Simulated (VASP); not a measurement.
**Be7S: single point with PBE**

Crystal: Be7S.

```xyz
8
Lattice="4.4614 0.0000 0.0000 -2.2307 3.8636 0.0000 0.0000 0.0000 4.3909" Properties=species:S:1:pos:R:3 pbc="T T T"
Be   -1.1253    1.9261    0.0000
Be    1.1253    1.9261    0.0000
Be    0.0000    3.8751    0.0000
Be    0.0000    1.3095    2.1955
Be   -1.0966    3.2089    2.1955
Be    1.0966    3.2089    2.1955
Be    2.2307    1.2879    2.1955
S     0.0000    0.0000    0.0000
```

| Property | Result |
| --- | --- |
| Program | VASP 6.6.1 |
| Task | single point |
| Functional | PBE |
| Potentials or basis | VASP PAW PBE potentials, release 64 (Be, S) |
| Cutoff | 600 eV |
| k mesh | 4 × 4 × 4 |
| Occupations | gaussian, width 0.2 eV |
| Spin | no spin polarisation |

| Item | Value |
| --- | --- |
| Pressure | 0.1 GPa |
| Largest force | 0.019 eV/Å |
| Band gap on the k mesh | zero (band 10 reaches 8.51 eV, above the bottom of band 11 at 5.74 eV) |

Forces on the atoms (eV/Å):
```
Be   0.013  0.007  0.000
Be  -0.013  0.007  0.000
Be   0.000 -0.015  0.000
Be   0.000  0.019  0.000
Be   0.016 -0.009  0.000
Be  -0.016 -0.009  0.000
Be   0.000  0.000  0.000
S    0.000  0.000  0.000
```

Levels at points of the mesh, in eV from the Fermi level:
| k point | band 8 | band 9 | band 10 | band 11 | band 12 | band 13 |
| --- | --- | --- | --- | --- | --- | --- |
| (0.00, 0.00, 0.00) | -3.52 | -3.52 | -0.99 | -0.04 | 1.95 | 1.95 |
| (0.50, 0.00, 0.00) | -3.88 | -2.10 | -0.88 | -0.26 | 0.41 | 0.44 |
| (0.00, 0.00, 0.50) | -3.39 | -3.39 | -0.25 | -0.06 | -0.06 | 0.64 |
| (0.50, 0.00, 0.50) | -3.92 | -0.77 | 0.84 | 1.30 | 1.54 | 3.24 |

It took 15 s on 1 thread of AMD EPYC 9R45 96-Core Processor (Zen 5) (shared host), peak memory 0.17 GiB.

Caveat: the k points lie up to 0.41 Å⁻¹ apart.
